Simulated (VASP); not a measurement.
Write the native input for VASP 6.6.1 that does the following.

* Task: single point
* Functional: PBEsol
* Potentials or basis: VASP PAW PBE potentials, release 64 (Si, Ge_d)
* Cutoff: 410 eV
* k mesh: 6 × 6 × 1
* Occupations: fermi-dirac, width 0.05 eV
* Spin: no spin polarisation
* Dipole correction: no
* Further INCAR settings: ALGO = Normal; EDIFF = 1e-06; NBANDS = 56

The structure of Si2Ge (an interface model) lies in POSCAR:

```
Si2Ge
1.0
    2.8377960000      2.8377960000      0.0000000000
   -2.8377960000      2.8377960000      0.0000000000
    0.0000000000      0.0000000000     16.1769670000
Si Ge
8 4
Direct
    0.0000000000      0.0000000000      0.0000000000
    0.0000000000      0.0000000000      0.3245780000
    0.5000000000      0.0000000000      0.0811440000
    0.5000000000      0.0000000000      0.4057220000
    0.0000000000      0.5000000000      0.2434330000
    0.0000000000      0.5000000000      0.5680110000
    0.5000000000      0.5000000000      0.1622890000
    0.5000000000      0.5000000000      0.4868670000
    0.0000000000      0.0000000000      0.6491560000
    0.5000000000      0.0000000000      0.7368670000
    0.0000000000      0.5000000000      0.9122890000
    0.5000000000      0.5000000000      0.8245780000
```

One way to write it, as run:

INCAR

```
SYSTEM = Si2Ge
PREC     = Accurate       ! precision mode
ENCUT    = 410            ! plane-wave cutoff, eV
EDIFF    = 1E-6           ! SCF threshold, eV
ISMEAR   = -1             ! smearing method
SIGMA    = 0.05           ! smearing width, eV
LREAL    = .FALSE.        ! projectors in reciprocal space
LASPH    = .TRUE.         ! aspherical terms in the spheres
NELM     = 120            ! most SCF steps
ALGO     = Normal         ! electronic algorithm
ISIF     = 2              ! what is computed and relaxed
LWAVE    = .FALSE.        ! write WAVECAR
LCHARG   = .FALSE.        ! write CHGCAR
GGA      = PS             ! functional
NBANDS   = 56             ! bands
GGA_COMPAT= .FALSE.
```

KPOINTS

```
Automatic mesh
0
G
  6 6 1
  0 0 0
```

Potentials or basis: VASP PAW PBE potentials, release 64 (Si, Ge_d).

Command:

```console
$ cat potpaw_PBE.64/Si/POTCAR potpaw_PBE.64/Ge_d/POTCAR > POTCAR
$ mpirun -np 1 vasp_std > vasp.out
```

Results of the run:

```yaml
Pressure: -3.2 GPa
Largest_force: 0.386 eV/Å
Band_gap_on_the_k_mesh: 0.01 eV
```

Caveat: the smearing spreads over this small gap; the PAW data sets were made with another functional, which shifts forces and pressure a little.

It took 5.2 min on 1 thread of Intel Xeon 8259CL, on a shared host, peak memory 0.34 GiB.
